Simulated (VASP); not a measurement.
Wanted: the native input for a VASP 6.6.1 run.

| Quantity | Value |
| --- | --- |
| Task | single point |
| Functional | PBEsol |
| Potentials or basis | VASP PAW PBE potentials, release 64 (Zr_sv, S) |
| Cutoff | 500 eV |
| k mesh | 9 × 9 × 6 |
| Occupations | gaussian, width 0.05 eV |
| Spin | no spin polarisation |
| Dipole correction | no |
| Further INCAR settings | ALGO = Normal; EDIFF = 1e-06; NBANDS = 19 |

The structure of ZrS2 lies in POSCAR:

```
ZrS2
1.0
    3.6282246054     -0.2539757224      0.0000000000
   -2.0340617302      3.2691225401      0.0000000000
    0.0000000000      0.0000000000      6.1021430595
Zr S
1 2
Direct
    0.0000000000      0.0000000000      0.0000000000
    0.3333333333      0.6666666667      0.2468067758
    0.6666666667      0.3333333333      0.7531932242
```

This cell differs from its parent crystal: engineering shear strain xy -0.1400, normal strain along z +0.0367.

One way to write it, as run:

INCAR

```
PREC = Accurate
ENCUT = 500
EDIFF = 1E-6
ISMEAR = 0
SIGMA = 0.05
LREAL = False
LASPH = True
NELM = 120
ALGO = Normal
ISIF = 2
LWAVE = False
LCHARG = False
GGA = PS
NBANDS = 19
GGA_COMPAT = False
```

KPOINTS

```
regular mesh
0
Gamma
  9 9 6
```

Potentials or basis: VASP PAW PBE potentials, release 64 (Zr_sv, S).

The run is started by

```sh
$ cat potpaw_PBE.64/Zr_sv/POTCAR potpaw_PBE.64/S/POTCAR > POTCAR
$ mpirun -np 1 vasp_std > vasp.out
```

It gave:

```json
{
 "Pressure": "-1.4 GPa",
 "Largest force": "0.577 eV/Å",
 "Band gap on the k mesh": "0.15 eV (least direct gap 0.69 eV)"
}
```

Caveat: the cell differs from its parent crystal (engineering shear strain xy -0.1400, normal strain along z +0.0367); semilocal functionals underestimate gaps, and a narrow one can read as zero; the PAW data sets were made with another functional, which shifts forces and pressure a little.

It took 6.1 min on 1 thread of Oxide Virtual Turin-like Processor, with other jobs on the host, peak memory 0.36 GiB.
